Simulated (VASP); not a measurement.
# N (P6_3/mmc) in VASP: notebook

The runs below take N through single point, with r2SCAN.

Program: VASP 6.6.1. These are calculated values, not measurements. Logs are shortened: lines on timing, memory, paths and dates and some standing lists are left out, and cuts for length are marked.

### 1 The cell of the first run

The structure is hexagonal, space group P6_3/mmc (No. 194). Conventional cell: a = 3.339 Å, b = 3.339 Å, c = 6.126 Å, α = 90.00°, β = 90.00°, γ = 120.00°. Within 4.4 Å of N (site symmetry -6m2) lie 12 N at 3.34 to 3.62 Å.

### 2 Single point, r2SCAN, collinear spin, ferromagnetic start (strain -0.080 along x and y, +0.040 along z)

Input file POSCAR:

```
N
1.0
    3.3386815177      0.0000000000      0.0000000000
   -1.6693407588      2.8913830094      0.0000000000
    0.0000000000      0.0000000000      6.1256000000
N
2
Direct
    0.3333333333      0.6666666667      0.2500000000
    0.6666666667      0.3333333333      0.7500000000
```

Input file INCAR.step1:

```
  PREC = Accurate
  ENCUT = 520
  ISMEAR = 0
  SIGMA = 0.05
  LREAL = False
  LASPH = True
  NELM = 150
  ISPIN = 2
  MAGMOM = 3.2 3.2
  NBANDS = 16
  GGA = PE
  ALGO = Normal
  EDIFF = 1E-4
  LWAVE = True
  LCHARG = False
```

Input file INCAR.step2:

```
  PREC = Accurate
  ENCUT = 520
  EDIFF = 1E-6
  ISMEAR = 0
  SIGMA = 0.05
  LREAL = False
  LASPH = True
  NELM = 150
  ALGO = Normal
  ISIF = 2
  LWAVE = False
  LCHARG = False
  ISPIN = 2
  MAGMOM = 3.2 3.2
  LORBIT = 11
  METAGGA = R2SCAN
  LMIXTAU = True
  NBANDS = 16
  ISTART = 1
```

Input file KPOINTS:

```
Automatic mesh
0
Gamma
  6 6 4
```

Potentials or basis: VASP PAW PBE potentials, release 64 (N).

Command:

```console
> cat potpaw_PBE.64/N/POTCAR > POTCAR
> cp INCAR.step1 INCAR
> mpirun -np 1 vasp_std > vasp.out
> cp INCAR.step2 INCAR
> mpirun -np 1 vasp_std > vasp.out
```

OUTCAR:

```text
PREC = Accurate
   ENCUT = 520
   EDIFF = 1E-6
   ISMEAR = 0
   LREAL = False
   LASPH = True
   NELM = 150
   ISIF = 2
   ISPIN = 2
   LORBIT = 11
   METAGGA = R2SCAN
   ISTART = 1

 ion  position               nearest neighbor table
   1  0.333  0.667  0.250-
   2  0.667  0.333  0.750-

  LATTYP: Found a hexagonal cell.
 ALAT       =     3.3386815177
 C/A-ratio  =     1.8347362477

  Lattice vectors:

 A1 = (   3.3386815177,   0.0000000000,   0.0000000000)
 A2 = (  -1.6693407588,   2.8913830094,   0.0000000000)
 A3 = (   0.0000000000,   0.0000000000,   6.1256000000)

Analysis of symmetry for initial positions (statically):
=====================================================================
 Subroutine PRICEL returns:
 Original cell was already a primitive cell.

 Routine SETGRP: Setting up the symmetry group for a
 hexagonal supercell.

 Subroutine GETGRP returns: Found 24 space group operations
 (whereof 12 operations were pure point group operations)
 out of a pool of 24 trial point group operations.

The static configuration has the point symmetry D_3d.
 The point group associated with its full space group is D_6h.

Analysis of symmetry for dynamics (positions and initial velocities):
=====================================================================
 Subroutine PRICEL returns:
 Original cell was already a primitive cell.

 Routine SETGRP: Setting up the symmetry group for a
 hexagonal supercell.

 Subroutine GETGRP returns: Found 24 space group operations
 (whereof 12 operations were pure point group operations)
 out of a pool of 24 trial point group operations.

The dynamic configuration has the point symmetry D_3d.
 The point group associated with its full space group is D_6h.

Analysis of structural, dynamic, and magnetic symmetry:
=====================================================================
 Subroutine PRICEL returns:
 Original cell was already a primitive cell.

 Routine SETGRP: Setting up the symmetry group for a
 hexagonal supercell.

 Subroutine GETGRP returns: Found 24 space group operations
 (whereof 12 operations were pure point group operations)
 out of a pool of 24 trial point group operations.

The overall configuration has the point symmetry D_3d.
 The point group associated with its full space group is D_6h.

 Subroutine INISYM returns: Found 24 space group operations
 (whereof 12 operations are pure point group operations),
 and found     1 'primitive' translations

----------------------------------------------------------------------------------------

                                     Primitive cell

  volume of cell :      59.1329

  direct lattice vectors                    reciprocal lattice vectors
     3.338681518  0.000000000  0.000000000     0.299519434  0.172927626  0.000000000
    -1.669340759  2.891383009  0.000000000     0.000000000  0.345855252  0.000000000
     0.000000000  0.000000000  6.125600000     0.000000000  0.000000000  0.163249314

  length of vectors
     3.338681518  3.338681518  6.125600000     0.345855252  0.345855252  0.163249314

  position of ions in fractional coordinates (direct lattice)
     0.333333333  0.666666667  0.250000000
     0.666666667  0.333333333  0.750000000

  ion indices of the primitive-cell ions
   primitive index   ion index
                 1           1
                 2           2

----------------------------------------------------------------------------------------

 KPOINTS: Automatic mesh

Automatic generation of k-mesh.
 Grid dimensions read from file:
 generate k-points for:    6    6    4

 Generating k-lattice:

  Cartesian coordinates                     Fractional coordinates (reciprocal lattice)
     0.049919906  0.028821271  0.000000000     0.166666667  0.000000000  0.000000000
     0.000000000  0.057642542  0.000000000     0.000000000  0.166666667  0.000000000
     0.000000000  0.000000000  0.040812329     0.000000000  0.000000000  0.250000000

  Length of vectors
     0.057642542  0.057642542  0.040812329

  Shift w.r.t. Gamma in fractional coordinates (k-lattice)
     0.000000000  0.000000000  0.000000000

 Subroutine IBZKPT returns following result:
 ===========================================

 Found     21 irreducible k-points:

 Following reciprocal coordinates:
            Coordinates               Weight
  0.000000  0.000000  0.000000      1.000000
  0.166667 -0.000000  0.000000      6.000000
  0.333333 -0.000000  0.000000      6.000000
  0.500000  0.000000  0.000000      3.000000
  0.166667  0.166667  0.000000      6.000000
  0.333333  0.166667  0.000000     12.000000
[... 13 lines left out ...]
  0.333333  0.166667  0.500000     12.000000
  0.333333  0.333333  0.500000      2.000000
   k-points           NKPTS =     21   k-points in BZ     NKDIM =     21   number of bands    NBANDS=     16
   number of dos      NEDOS =    301   number of ions     NIONS =      2
   total plane-waves  NPLWV =  37632
   dimension x,y,z NGX =    28 NGY =   28 NGZ =   48
   dimension x,y,z NGXF=    56 NGYF=   56 NGZF=   96
   ions per type =               2
   NGX,Y,Z   is equivalent  to a cutoff of  13.94, 13.94, 13.03 a.u.
   NGXF,Y,Z  is equivalent  to a cutoff of  27.88, 27.88, 26.05 a.u.
 SYSTEM =  unknown system
   PREC   = accura    normal or accurate (medium, high low for compatibility)
   ISTART =      1    job   : 0-new  1-cont  2-samecut
   ICHARG =      0    charge: 1-file 2-atom 10-const
   ISPIN  =      2    spin polarized calculation?
   LNONCOLLINEAR =      F non collinear calculations
   LSORBIT =      F    spin-orbit coupling
   LASPH  =      T    aspherical Exc in radial PAW
   ENCUT  =  520.0 eV  38.22 Ry    6.18 a.u.   6.21  6.21 11.39*2*pi/ulx,y,z
   NELM   =    150;   NELMIN=  2; NELMDL=  0     # of ELM steps
   EDIFF  = 0.1E-05   stopping-criterion for ELM
   LREAL  =      F    real-space projection
   EDIFFG = 0.1E-04   stopping-criterion for IOM
   NSW    =      0    number of steps for IOM
   IBRION =     -1    ionic relax: 0-MD 1-quasi-New 2-CG
   NFREE  =      0    steps in history (QN), initial steepest desc. (CG)
   ISIF   =      2    stress and relaxation
   ISYM   =      2    0-nonsym 1-usesym 2-fastsym
   POTIM  = 0.5000    time-step for ionic-motion
   TEBEG  =    0.0;   TEEND  =   0.0 temperature during run
   PSTRESS=    0.0 pullay stress
   NELECT =      10.0000    total number of electrons
   NUPDOWN=      -1.0000    fix difference up-down
   EMIN   =  10.00;   EMAX   =-10.00  energy-range for DOS
   EFERMI =   0.00;   METHOD = LEGACY
   ISMEAR =     0;   SIGMA  =   0.05  broadening in eV -4-tet -1-fermi 0-gaus
   EFERMI_NEDOS =   21; number of points for ismear=-14 and -15
   IALGO  =     38    algorithm
   IMIX   =      4    mixing-type and parameters
     AMIX     =   0.40;   BMIX     =  1.00
     AMIX_MAG =   1.60;   BMIX_MAG =  1.00
  volume/ion in A,a.u.               =      29.57       199.52
  Fermi-wavevector in a.u.,A,eV,Ry     =   0.905312  1.710792 11.151203  0.819590
  Thomas-Fermi vector in A             =   2.028865
   LORBIT       =     11    0 simple, 1 ext, 2 COOP (PROOUT), +10 PAW based schemes
   METAGGA = R2SCAN    functional components
   LHFCALC =     F    Hartree Fock is set to
   AEXX    =    0.0000 exact exchange contribution
   IVDW    =     0    specifies the selected vdW correction
   LEPSILON=     F    determine dielectric tensor
   LRPA    =     F    only Hartree local field effects (RPA)
 spin polarized calculation
 Gauss-broadening in eV      SIGMA  =   0.05
  energy-cutoff  :      520.00
  volume of cell :       59.13
 maximum number of plane-waves:      1620
 NGX is ok and might be reduce to    28

 number of electron      10.0000002 magnetization       6.0000005

 Free energy of the ion-electron system (eV)
  ---------------------------------------------------
  ext. energy  EPLUGINS =         0.00000000
  ---------------------------------------------------
  free energy    TOTEN  =        -8.83844622 eV

  energy without entropy =       -8.83844622  energy(sigma->0) =       -8.83844622

 E-fermi :  -5.1376     XC(G=0):  -5.8424

 val. band max:       -5.4294811598   @ k =   0.0000   0.0000   0.0000
 cond. band min:      -2.0514771547   @ k =   0.0000   0.0000   0.0000
 fundamental gap:      3.3780040051
 Fermi energy:        -5.1375674648

 spin component 1

 k-point     1 :       0.0000    0.0000    0.0000
  band No.  band energies     occupation
      1     -19.0312      1.00000
      2     -18.7530      1.00000
      3      -7.0354      1.00000
      4      -5.7162      1.00000
      5      -5.5136      1.00000
      6      -5.5136      1.00000
[... 8 lines left out ...]
     15      16.3525      0.00000
     16      16.3525      0.00000
[... 362 lines left out ...]
 k-point    21 :       0.3333    0.3333    0.5000
  band No.  band energies     occupation
      1     -18.4830      1.00000
      2     -18.4830      1.00000
      3      -6.6216      1.00000
      4      -6.6216      1.00000
      5      -6.4721      1.00000
      6      -6.4721      1.00000
[... 8 lines left out ...]
     15      13.8729      0.00000
     16      13.8729      0.00000
 Fermi energy:        -5.1375674648

 spin component 2

 k-point     1 :       0.0000    0.0000    0.0000
  band No.  band energies     occupation
      1     -13.1288      1.00000
      2     -12.6410      1.00000
      3      -2.0515      0.00000
      4       0.4015      0.00000
      5       0.7149      0.00000
      6       0.7149      0.00000
[... 8 lines left out ...]
     15      19.0552      0.00000
     16      19.0553      0.00000
[... 362 lines left out ...]
 k-point    21 :       0.3333    0.3333    0.5000
  band No.  band energies     occupation
      1     -12.2204      1.00000
      2     -12.2204      1.00000
      3      -1.2251      0.00000
      4      -1.2251      0.00000
      5      -0.9671      0.00000
      6      -0.9671      0.00000
[... 8 lines left out ...]
     15      16.5322      0.00000
     16      16.5322      0.00000

------------------------ aborting loop because EDIFF is reached ----------------------------------------

  FORCE on cell =-STRESS in cart. coord.  units (eV):
  Direction    XX          YY          ZZ          XY          YZ          ZX
  --------------------------------------------------------------------------------------
  -------------------------------------------------------------------------------------
  Total        0.3362495      0.3362495      0.0618250      0.0000000      0.0000000      0.0000000
  in kB        9.1105164      9.1105164      1.6751184      0.0000000      0.0000000      0.0000000
  external PRESSURE =       6.6320504 kB  Pullay stress =       0.0000000 kB

 VOLUME and BASIS-vectors are now :
 -----------------------------------------------------------------------------
  energy-cutoff  :      520.00
  volume of cell :       59.13
      direct lattice vectors                 reciprocal lattice vectors
     3.338681518  0.000000000  0.000000000     0.299519434  0.172927626  0.000000000
    -1.669340759  2.891383009  0.000000000     0.000000000  0.345855252  0.000000000
     0.000000000  0.000000000  6.125600000     0.000000000  0.000000000  0.163249314

 POSITION                                       TOTAL-FORCE (eV/Angst)
 -----------------------------------------------------------------------------------
     -0.00000      1.92759      1.53140        -0.000000      0.000000      0.000000
      1.66934      0.96379      4.59420         0.000000     -0.000000      0.000000
 -----------------------------------------------------------------------------------
    total drift:                                0.000000     -0.000000      0.000000

  FREE ENERGIE OF THE ION-ELECTRON SYSTEM (eV)
  ---------------------------------------------------
  free  energy   TOTEN  =        -8.8384462171 eV

  energy  without entropy=       -8.8384462171  energy(sigma->0) =       -8.83844622

 total charge

# of ion       s       p       d       tot
------------------------------------------
    1        1.359   1.943   0.000   3.301
    2        1.359   1.943   0.000   3.301
--------------------------------------------------
tot          2.717   3.886   0.000   6.603

 magnetization (x)

# of ion       s       p       d       tot
------------------------------------------
    1        0.052   1.942   0.000   1.995
    2        0.052   1.942   0.000   1.995
--------------------------------------------------
tot          0.104   3.885   0.000   3.989
```

It took 96 s on 1 thread of Intel Xeon Platinum 8488C (Sapphire Rapids), shared host; peak memory 0.22 GiB.

Results:

```yaml
Free_energy: -8.8384 eV
Pressure: 0.7 GPa
Band_gap_on_the_k_mesh: 3.38 eV
Net_moment: 6.00 μB per cell
Site_moments: N +2.00 μB
Valence_electrons_inside_the_program's_atomic_spheres: N 3.30
```

Stress tensor (GPa, compression positive):
```
0.91 0.00 0.00
0.00 0.91 0.00
0.00 0.00 0.17
```

Levels at points of the mesh, in eV from the valence-band top:
Spin up:
```csv
k point,band 6,band 7,band 8,band 9,band 10,band 11
"(0.00, 0.00, 0.00)",-0.08,0.00,0.00,8.46,12.25,12.64
"(0.50, 0.00, 0.00)",-0.44,-0.42,-0.24,12.62,12.68,12.96
"(0.00, 0.00, 0.50)",-0.04,-0.04,-0.04,9.78,9.78,15.63
"(0.50, 0.00, 0.50)",-0.52,-0.33,-0.33,12.37,12.37,13.95
```
Spin down:
| k point | band 1 | band 2 | band 3 | band 4 | band 5 | band 6 |
| --- | --- | --- | --- | --- | --- | --- |
| (0.00, 0.00, 0.00) | -7.70 | -7.21 | 3.38 | 5.83 | 6.14 | 6.14 |
| (0.50, 0.00, 0.00) | -6.94 | -6.80 | 3.55 | 3.99 | 4.84 | 5.51 |
| (0.00, 0.00, 0.50) | -7.47 | -7.47 | 4.44 | 4.44 | 6.21 | 6.21 |
| (0.50, 0.00, 0.50) | -6.87 | -6.87 | 3.59 | 3.59 | 5.41 | 5.41 |

Caveat: the cell differs from its parent crystal (strain -0.080 along x and y, +0.040 along z); the nearest neighbours stand farther apart than a usual bond; the PAW data sets were made with another functional, which shifts forces and pressure a little. A k mesh can miss the band edges.

### 3 Single point, r2SCAN, collinear spin, ferromagnetic start (strain -0.040 along x and y, -0.040 along z)

Input file POSCAR:

```
N
1.0
    3.4838415837      0.0000000000      0.0000000000
   -1.7419207918      3.0170953142      0.0000000000
    0.0000000000      0.0000000000      5.6544000000
N
2
Direct
    0.3333333333      0.6666666667      0.2500000000
    0.6666666667      0.3333333333      0.7500000000
```

Input file INCAR.step1:

```
SYSTEM = N
PREC     = Accurate       ! precision mode
ENCUT    = 520            ! plane-wave cutoff, eV
ISMEAR   = 0              ! smearing method
SIGMA    = 0.05           ! smearing width, eV
LREAL    = .FALSE.        ! projectors in reciprocal space
LASPH    = .TRUE.         ! aspherical terms in the spheres
NELM     = 150            ! most SCF steps
ISPIN    = 2              ! spin polarisation
MAGMOM   = 3.2 3.2        ! initial moments
NBANDS   = 16             ! bands
GGA      = PE             ! functional
ALGO     = Normal         ! electronic algorithm
EDIFF    = 1E-4           ! SCF threshold, eV
LWAVE    = .TRUE.         ! write WAVECAR
LCHARG   = .FALSE.        ! write CHGCAR
```

Input file INCAR.step2:

```
SYSTEM = N
PREC     = Accurate       ! precision mode
ENCUT    = 520            ! plane-wave cutoff, eV
EDIFF    = 1E-7           ! SCF threshold, eV
ISMEAR   = 0              ! smearing method
SIGMA    = 0.05           ! smearing width, eV
LREAL    = .FALSE.        ! projectors in reciprocal space
LASPH    = .TRUE.         ! aspherical terms in the spheres
NELM     = 150            ! most SCF steps
ALGO     = Normal         ! electronic algorithm
ISIF     = 2              ! what is computed and relaxed
LWAVE    = .FALSE.        ! write WAVECAR
LCHARG   = .FALSE.        ! write CHGCAR
ISPIN    = 2              ! spin polarisation
MAGMOM   = 3.2 3.2        ! initial moments
LORBIT   = 11             ! projections on sites
METAGGA  = R2SCAN         ! meta-GGA
LMIXTAU  = .TRUE.       
NBANDS   = 16             ! bands
ISTART   = 1
```

Input file KPOINTS:

```
regular mesh
0
G
  6 6 4
  0 0 0
```

Potentials or basis: VASP PAW PBE potentials, release 64 (N).

Command:

```console
> cat potpaw_PBE.64/N/POTCAR > POTCAR
> cp INCAR.step1 INCAR
> mpirun -np 1 vasp_std > vasp.out
> cp INCAR.step2 INCAR
> mpirun -np 1 vasp_std > vasp.out
```

Run time: 1.9 min. Hardware: 1 thread of Intel Xeon Platinum 8488C (Sapphire Rapids), shared host; peak memory 0.22 GiB.

Results (log left out):

```yaml
Free_energy: -8.8503 eV
Pressure: 0.5 GPa
Band_gap_on_the_k_mesh: 3.54 eV
Net_moment: 6.00 μB per cell
Site_moments: N +1.99 μB
Valence_electrons_inside_the_program's_atomic_spheres: N 3.30
```

Levels at points of the mesh, in eV from the valence-band top:
Spin up:
```csv
k point,band 5,band 6,band 7,band 8,band 9,band 10,band 11,band 12
"(0.00, 0.00, 0.00)",-0.17,-0.01,-0.01,0.00,8.55,12.61,13.14,19.62
"(0.50, 0.00, 0.00)",-0.78,-0.48,-0.33,-0.16,12.34,12.60,13.43,14.68
"(0.00, 0.00, 0.50)",-0.09,-0.09,-0.09,-0.09,10.02,10.02,16.45,16.45
"(0.50, 0.00, 0.50)",-0.34,-0.34,-0.32,-0.32,12.41,12.41,13.93,13.93
```
Spin down:
| k point | band 1 | band 2 | band 3 | band 4 | band 5 | band 6 | band 7 |
| --- | --- | --- | --- | --- | --- | --- | --- |
| (0.00, 0.00, 0.00) | -7.58 | -6.90 | 3.54 | 5.96 | 5.96 | 6.21 | 6.21 |
| (0.50, 0.00, 0.00) | -6.92 | -6.71 | 3.76 | 4.36 | 4.86 | 5.42 | 5.63 |
| (0.00, 0.00, 0.50) | -7.26 | -7.26 | 4.71 | 4.71 | 6.09 | 6.09 | 6.09 |
| (0.50, 0.00, 0.50) | -6.81 | -6.81 | 3.73 | 3.73 | 5.66 | 5.66 | 5.69 |

Caveat: the cell differs from its parent crystal (strain -0.040 along x and y, -0.040 along z); the nearest neighbours stand farther apart than a usual bond; the PAW data sets were made with another functional, which shifts forces and pressure a little.
